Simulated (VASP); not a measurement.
# Zn2SbO3 (Pmmm) in VASP: single point with PBE

Aim: the single point of Zn2SbO3 with PBE.

Everything below comes from runs of VASP 6.6.1. Logs are shortened: lines on timing, memory, paths and dates and some standing lists are left out, and cuts for length are marked.

## (1) The cell of the first run

It takes space group Pmmm (No. 47, orthorhombic). The conventional cell has a = 3.621 Å, b = 4.998 Å, c = 6.043 Å, α = 90.00°, β = 90.00°, γ = 90.00°. Within 2.5 Å of Zn (site symmetry mm2) lie 1 O at 1.89 Å and 1 Zn at 2.27 Å. Within 3.3 Å of Sb (site symmetry mmm) lie 6 O at 2.50 to 3.09 Å and 4 Zn at 3.13 Å. Within 1.8 Å of O (site symmetry 2mm) lie 1 O at 1.34 Å. Within 2.5 Å of O (site symmetry mmm) lie 2 Zn at 1.89 Å and 2 Sb at 2.50 Å.

The cell was generated, and may not be a known phase.

## (2) Single point, PBE

The input, INCAR:

```
SYSTEM = Zn2SbO3
PREC = Accurate
ENCUT = 1340
EDIFF = 1E-6
ISMEAR = 0
SIGMA = 0.1
LREAL = .False.
LASPH = .True.
NELM = 120
ALGO = Normal
ISIF = 2
LWAVE = .False.
LCHARG = .False.
GGA = PE
NBANDS = 38
GGA_COMPAT = .False.
```

The input, KPOINTS:

```
regular mesh
0
Gamma
  6 4 4
  0 0 0
```

The input, POSCAR:

```
Zn2SbO3
1.0
    4.9977178336      0.0000000000      0.0000000000
    0.0000000000      6.0428248636      0.0000000000
    0.0000000000      0.0000000000      3.6210343177
Zn Sb O
2 1 3
Direct
    0.5000000000      0.6876409934      0.5000000000
    0.5000000000      0.3123590066      0.5000000000
    0.0000000000      0.0000000000      0.5000000000
    0.0000000000      0.5000000000      0.6847804329
    0.0000000000      0.5000000000      0.3152195671
    0.5000000000      0.0000000000      0.5000000000
```

Potentials or basis: VASP PAW PBE potentials, release 64 (Zn, Sb_d_GW, O_h).

Started as:

```
$ cat potpaw_PBE.64/Zn/POTCAR potpaw_PBE.64/Sb_d_GW/POTCAR potpaw_PBE.64/O_h/POTCAR > POTCAR
$ mpirun -np 1 vasp_std > vasp.out
```

OUTCAR:

```text
SYSTEM = Zn2SbO3
   PREC = Accurate
   ENCUT = 1340
   EDIFF = 1E-6
   ISMEAR = 0
   LREAL = .False.
   LASPH = .True.
   NELM = 120
   ISIF = 2
   GGA = PE

 ion  position               nearest neighbor table
   1  0.500  0.688  0.500-   6 1.89   2 2.27   3 3.13   3 3.13
   2  0.500  0.312  0.500-   6 1.89   1 2.27   3 3.13   3 3.13
   3  0.000  0.000  0.500-   1 3.13   2 3.13   1 3.13   2 3.13
   4  0.000  0.500  0.685-   5 1.34
   5  0.000  0.500  0.315-   4 1.34
   6  0.500  0.000  0.500-   1 1.89   2 1.89

  LATTYP: Found a simple orthorhombic cell.
 ALAT       =     3.6210343177
 B/A-ratio  =     1.3801906845
 C/A-ratio  =     1.6688118182

  Lattice vectors:

 A1 = (   0.0000000000,   0.0000000000,   3.6210343177)
 A2 = (   4.9977178336,   0.0000000000,   0.0000000000)
 A3 = (   0.0000000000,   6.0428248636,   0.0000000000)

Analysis of symmetry for initial positions (statically):
=====================================================================
 Subroutine PRICEL returns:
 Original cell was already a primitive cell.

 Routine SETGRP: Setting up the symmetry group for a
 simple orthorhombic supercell.

 Subroutine GETGRP returns: Found  8 space group operations
 (whereof  8 operations were pure point group operations)
 out of a pool of  8 trial point group operations.

The static configuration has the point symmetry D_2h.

Analysis of symmetry for dynamics (positions and initial velocities):
=====================================================================
 Subroutine PRICEL returns:
 Original cell was already a primitive cell.

 Routine SETGRP: Setting up the symmetry group for a
 simple orthorhombic supercell.

 Subroutine GETGRP returns: Found  8 space group operations
 (whereof  8 operations were pure point group operations)
 out of a pool of  8 trial point group operations.

The dynamic configuration has the point symmetry D_2h.

 Subroutine INISYM returns: Found  8 space group operations
 (whereof  8 operations are pure point group operations),
 and found     1 'primitive' translations

----------------------------------------------------------------------------------------

                                     Primitive cell

  volume of cell :     109.3564

  direct lattice vectors                    reciprocal lattice vectors
     4.997717834  0.000000000  0.000000000     0.200091328  0.000000000  0.000000000
     0.000000000  6.042824864  0.000000000     0.000000000  0.165485518  0.000000000
     0.000000000  0.000000000  3.621034318     0.000000000  0.000000000  0.276164187

  length of vectors
     4.997717834  6.042824864  3.621034318     0.200091328  0.165485518  0.276164187

  position of ions in fractional coordinates (direct lattice)
     0.500000000  0.687640993  0.500000000
     0.500000000  0.312359007  0.500000000
     0.000000000  0.000000000  0.500000000
     0.000000000  0.500000000  0.684780433
     0.000000000  0.500000000  0.315219567
     0.500000000  0.000000000  0.500000000

  ion indices of the primitive-cell ions
   primitive index   ion index
                 1           1
                 2           2
                 3           3
                 4           4
                 5           5
                 6           6

----------------------------------------------------------------------------------------

 KPOINTS: regular mesh

Automatic generation of k-mesh.
 Grid dimensions read from file:
 generate k-points for:    6    4    4

 Generating k-lattice:

  Cartesian coordinates                     Fractional coordinates (reciprocal lattice)
     0.033348555  0.000000000  0.000000000     0.166666667  0.000000000  0.000000000
     0.000000000  0.041371379  0.000000000     0.000000000  0.250000000  0.000000000
     0.000000000  0.000000000  0.069041047     0.000000000  0.000000000  0.250000000

  Length of vectors
     0.033348555  0.041371379  0.069041047

  Shift w.r.t. Gamma in fractional coordinates (k-lattice)
     0.000000000  0.000000000  0.000000000

 Subroutine IBZKPT returns following result:
 ===========================================

 Found     36 irreducible k-points:

 Following reciprocal coordinates:
            Coordinates               Weight
  0.000000  0.000000  0.000000      1.000000
  0.166667  0.000000  0.000000      2.000000
  0.333333  0.000000  0.000000      2.000000
  0.500000  0.000000  0.000000      1.000000
  0.000000  0.250000  0.000000      2.000000
  0.166667  0.250000  0.000000      4.000000
[... 16 lines left out ...]
  0.333333  0.500000  0.250000      4.000000
  0.500000  0.500000  0.250000      2.000000
 [... further k-points ...]
   k-points           NKPTS =     36   k-points in BZ     NKDIM =     36   number of bands    NBANDS=     38
   number of dos      NEDOS =    301   number of ions     NIONS =      6
   total plane-waves  NPLWV = 207360
   dimension x,y,z NGX =    60 NGY =   72 NGZ =   48
   dimension x,y,z NGXF=   120 NGYF=  144 NGZF=   96
   ions per type =               2   1   3
   NGX,Y,Z   is equivalent  to a cutoff of  19.96, 19.81, 22.04 a.u.
   NGXF,Y,Z  is equivalent  to a cutoff of  39.92, 39.62, 44.07 a.u.
 SYSTEM =  Zn2SbO3
   PREC   = accura    normal or accurate (medium, high low for compatibility)
   ISTART =      0    job   : 0-new  1-cont  2-samecut
   ICHARG =      2    charge: 1-file 2-atom 10-const
   ISPIN  =      1    spin polarized calculation?
   LNONCOLLINEAR =      F non collinear calculations
   LSORBIT =      F    spin-orbit coupling
   LASPH  =      T    aspherical Exc in radial PAW
   ENCUT  = 1340.0 eV  98.49 Ry    9.92 a.u.  14.92 18.04 10.81*2*pi/ulx,y,z
   NELM   =    120;   NELMIN=  2; NELMDL= -5     # of ELM steps
   EDIFF  = 0.1E-05   stopping-criterion for ELM
   LREAL  =      F    real-space projection
   EDIFFG = 0.1E-04   stopping-criterion for IOM
   NSW    =      0    number of steps for IOM
   IBRION =     -1    ionic relax: 0-MD 1-quasi-New 2-CG
   NFREE  =      0    steps in history (QN), initial steepest desc. (CG)
   ISIF   =      2    stress and relaxation
   ISYM   =      2    0-nonsym 1-usesym 2-fastsym
   POTIM  = 0.5000    time-step for ionic-motion
   TEBEG  =    0.0;   TEEND  =   0.0 temperature during run
   PSTRESS=    0.0 pullay stress
   NELECT =      57.0000    total number of electrons
   NUPDOWN=      -1.0000    fix difference up-down
   EMIN   =  10.00;   EMAX   =-10.00  energy-range for DOS
   EFERMI =   0.00;   METHOD = LEGACY
   ISMEAR =     0;   SIGMA  =   0.10  broadening in eV -4-tet -1-fermi 0-gaus
   EFERMI_NEDOS =   21; number of points for ismear=-14 and -15
   IALGO  =     38    algorithm
   IMIX   =      4    mixing-type and parameters
     AMIX     =   0.40;   BMIX     =  1.00
     AMIX_MAG =   1.60;   BMIX_MAG =  1.00
  volume/ion in A,a.u.               =      18.23       123.00
  Fermi-wavevector in a.u.,A,eV,Ry     =   1.317503  2.489720 23.617190  1.735814
  Thomas-Fermi vector in A             =   2.447540
   LORBIT       =      0    0 simple, 1 ext, 2 COOP (PROOUT), +10 PAW based schemes
   GGA     = PE    functional components
   LHFCALC =     F    Hartree Fock is set to
   AEXX    =    0.0000 exact exchange contribution
   IVDW    =     0    specifies the selected vdW correction
   LEPSILON=     F    determine dielectric tensor
   LRPA    =     F    only Hartree local field effects (RPA)
 non-spin polarized calculation
 Gauss-broadening in eV      SIGMA  =   0.10
  energy-cutoff  :     1340.00
  volume of cell :      109.36
 maximum number of plane-waves:     12240
 NGX is ok and might be reduce to    60

 number of electron      56.9999999 magnetization

 Free energy of the ion-electron system (eV)
  ---------------------------------------------------
  ext. energy  EPLUGINS =         0.00000000
  ---------------------------------------------------
  free energy    TOTEN  =       -20.62605157 eV

  energy without entropy =      -20.59843396  energy(sigma->0) =      -20.61224277

 E-fermi :   2.0367     XC(G=0):  -9.4445

 val. band max:        2.0338171489   @ k =   0.1667   0.2500   0.0000
 cond. band min:       2.0391754273   @ k =   0.3333   0.2500   0.0000
 fundamental gap:      0.0053582784
 Fermi energy:         2.0367176577

 k-point     1 :       0.0000    0.0000    0.0000
  band No.  band energies     occupation
      1     -27.5734      2.00000
      2     -27.5709      2.00000
      3     -27.4944      2.00000
      4     -27.4170      2.00000
      5     -27.4028      2.00000
      6     -21.5868      2.00000
[... 30 lines left out ...]
     37       9.4308      0.00000
     38      11.1326      0.00000

 k-point     2 :       0.1667    0.0000    0.0000
  band No.  band energies     occupation
      1     -27.5722      2.00000
      2     -27.5710      2.00000
      3     -27.4944      2.00000
      4     -27.4170      2.00000
      5     -27.4028      2.00000
      6     -21.5859      2.00000
[... 30 lines left out ...]
     37       9.7353      0.00000
     38      11.1559      0.00000

 k-point     3 :       0.3333    0.0000    0.0000
  band No.  band energies     occupation
      1     -27.5711      2.00000
      2     -27.5697      2.00000
      3     -27.4945      2.00000
      4     -27.4169      2.00000
      5     -27.4028      2.00000
      6     -21.5839      2.00000
[... 30 lines left out ...]
     37       9.8957      0.00000
     38      11.2091      0.00000

 k-point     4 :       0.5000    0.0000    0.0000
  band No.  band energies     occupation
      1     -27.5712      2.00000
      2     -27.5685      2.00000
      3     -27.4946      2.00000
      4     -27.4168      2.00000
      5     -27.4028      2.00000
      6     -21.5830      2.00000
[... 30 lines left out ...]
     37      10.6736      0.00000
     38      11.2413      0.00000
[... 703 lines left out ...]
      4     -27.4067      2.00000
      5     -27.4034      2.00000
      6     -21.5013      2.00000
[... 30 lines left out ...]
     37       9.9849      0.00000
     38      10.7377      0.00000

 k-point    23 :       0.3333    0.5000    0.2500
  band No.  band energies     occupation
      1     -27.5708      2.00000
      2     -27.5678      2.00000
      3     -27.4984      2.00000
      4     -27.4067      2.00000
      5     -27.4033      2.00000
      6     -21.4996      2.00000
[... 30 lines left out ...]
     37       9.5688      0.00000
     38      10.2979      0.00000

 k-point    24 :       0.5000    0.5000    0.2500
  band No.  band energies     occupation
      1     -27.5709      2.00000
      2     -27.5665      2.00000
      3     -27.4985      2.00000
      4     -27.4067      2.00000
      5     -27.4032      2.00000
      6     -21.4988      2.00000
[... 30 lines left out ...]
     37       9.4612      0.00000
     38       9.9548      0.00000

 [... further k-points ...]
[... 5 lines left out ...]
  --------------------------------------------------------------------------------------
  -------------------------------------------------------------------------------------
  Total        0.1996998      0.4455167     -0.1586076      0.0000000      0.0000000      0.0000000
  in kB        2.9257950      6.5272495     -2.3237537      0.0000000      0.0000000      0.0000000
  external PRESSURE =       2.3764303 kB  Pullay stress =       0.0000000 kB

 VOLUME and BASIS-vectors are now :
 -----------------------------------------------------------------------------
  energy-cutoff  :     1340.00
  volume of cell :      109.36
      direct lattice vectors                 reciprocal lattice vectors
     4.997717834  0.000000000  0.000000000     0.200091328  0.000000000  0.000000000
     0.000000000  6.042824864  0.000000000     0.000000000  0.165485518  0.000000000
     0.000000000  0.000000000  3.621034318     0.000000000  0.000000000  0.276164187

 POSITION                                       TOTAL-FORCE (eV/Angst)
 -----------------------------------------------------------------------------------
      2.49886      4.15529      1.81052         0.000000     -0.068657      0.000000
      2.49886      1.88753      1.81052         0.000000      0.068657      0.000000
      0.00000      0.00000      1.81052         0.000000      0.000000      0.000000
      0.00000      3.02141      2.47961         0.000000      0.000000      0.006119
      0.00000      3.02141      1.14142         0.000000      0.000000     -0.006119
      2.49886      0.00000      1.81052         0.000000      0.000000      0.000000
 -----------------------------------------------------------------------------------
    total drift:                                0.000000      0.000000      0.000000

  FREE ENERGIE OF THE ION-ELECTRON SYSTEM (eV)
  ---------------------------------------------------
  free  energy   TOTEN  =       -20.6260515736 eV

  energy  without entropy=      -20.5984339592  energy(sigma->0) =      -20.61224277
```

It took 11 min on 1 thread of Intel Xeon 6975P-C (Granite Rapids), shared host; peak memory 0.94 GiB.

What came out:

* Free energy: -20.6261 eV
* Pressure: 0.2 GPa
* Largest force: 0.069 eV/Å
* Band gap on the k mesh: zero (an odd number of electrons rules out a gap without spin polarisation)

Forces in eV/Å, atoms in the order of the input:
```
Zn   0.000 -0.069  0.000
Zn   0.000  0.069  0.000
Sb   0.000  0.000  0.000
O    0.000  0.000  0.006
O    0.000  0.000 -0.006
O    0.000  0.000  0.000
```

Stress tensor (GPa, compression positive):
```
 0.29  0.00  0.00
 0.00  0.65  0.00
 0.00  0.00 -0.23
```

Caveat: the k points lie up to 0.43 Å⁻¹ apart, too coarse for converged energies and pressures of a metal; spin-orbit coupling is left out, which moves the levels of the heavy elements; an odd number of electrons without spin polarisation forces a metal; a magnetic or distorted state may lie lower.
